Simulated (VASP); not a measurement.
Ti7Cu5Ni4Ag4: single point with PBE

Ti7Cu5Ni4Ag4:

```
Ti Cu Ni Ag
1.0
     6.71855    0.11106    0.13156
     0.11106    6.66642    0.20494
     0.13156    0.20494    6.49517
Ti Cu Ni Ag
7 5 4 4
Direct
  0.62785 0.13817 0.00616
  0.93858 0.87987 0.87418
  0.35407 0.85220 0.17470
  0.00233 0.59608 0.22946
  0.21943 0.66551 0.79681
  0.25649 0.12632 0.82644
  0.82452 0.19963 0.57361
  0.54962 0.92177 0.70817
  0.69441 0.46420 0.32225
  0.47936 0.15476 0.43184
  0.46006 0.35139 0.71271
  0.04364 0.17262 0.15540
  0.91947 0.39260 0.89213
  0.45526 0.65966 0.46374
  0.91351 0.63780 0.57868
  0.09864 0.93840 0.51754
  0.61786 0.65518 0.93570
  0.76693 0.87843 0.30038
  0.37708 0.43069 0.18540
  0.16611 0.32961 0.50641
```

| Item | Value |
| --- | --- |
| Program | VASP 6.6.1 |
| Task | single point |
| Functional | PBE |
| Potentials or basis | VASP PAW PBE potentials, release 64 (Ti_sv, Cu, Ni, Ag) |
| Cutoff | 520 eV |
| k mesh | 1 × 1 × 1, shifted |
| Occupations | fermi-dirac, width 0.2016 eV |
| Spin | no spin polarisation |

* Pressure: 9.5 GPa
* Largest force: 4.433 eV/Å
* Band gap on the k mesh: zero (an odd number of electrons rules out a gap without spin polarisation)

Forces on the atoms (eV/Å):
```
Ti   0.984  0.763  0.271
Ti  -0.145  0.729  0.581
Ti  -1.192  1.270  0.095
Ti   2.033 -0.201 -1.353
Ti   0.404 -0.690 -0.302
Ti  -2.478 -2.162  1.934
Ti  -0.475 -0.202  0.671
Cu  -0.023  0.586 -1.585
Cu   0.887 -1.009 -0.002
Cu   0.506 -1.846 -1.077
Cu   3.268  2.966  0.424
Cu  -0.206 -0.564  0.962
Ni   0.251 -0.010 -0.768
Ni  -0.651  1.122  1.619
Ni  -1.011 -0.715  1.050
Ni   0.802  0.104 -0.525
Ag   0.907 -2.073  0.664
Ag  -0.988  1.088  0.329
Ag  -1.539 -0.628 -2.873
Ag  -1.334  1.474 -0.116
```

Stress tensor (GPa, compression positive):
```
12.14 -1.46  0.49
-1.46  7.87 -5.28
 0.49 -5.28  8.40
```

Levels at points of the mesh, in eV from the Fermi level:
```tsv
k point	band 107	band 108	band 109	band 110	band 111	band 112	band 113	band 114	band 115	band 116
(0.25, 0.25, 0.25)	-0.56	-0.49	-0.36	-0.21	-0.03	0.02	0.11	0.16	0.37	0.44
```

It took 3.5 min on 1 thread of Intel(R) Xeon(R) Platinum 8488C (Sapphire Rapids), with other jobs on the host, peak memory 0.35 GiB.

Caveat: the k points lie up to 0.97 Å⁻¹ apart, too coarse for converged energies and pressures of a metal; the atoms stand as in a frame of molecular dynamics. Spin polarisation is off, so any magnetic state and its effect on volume and gap are missing.
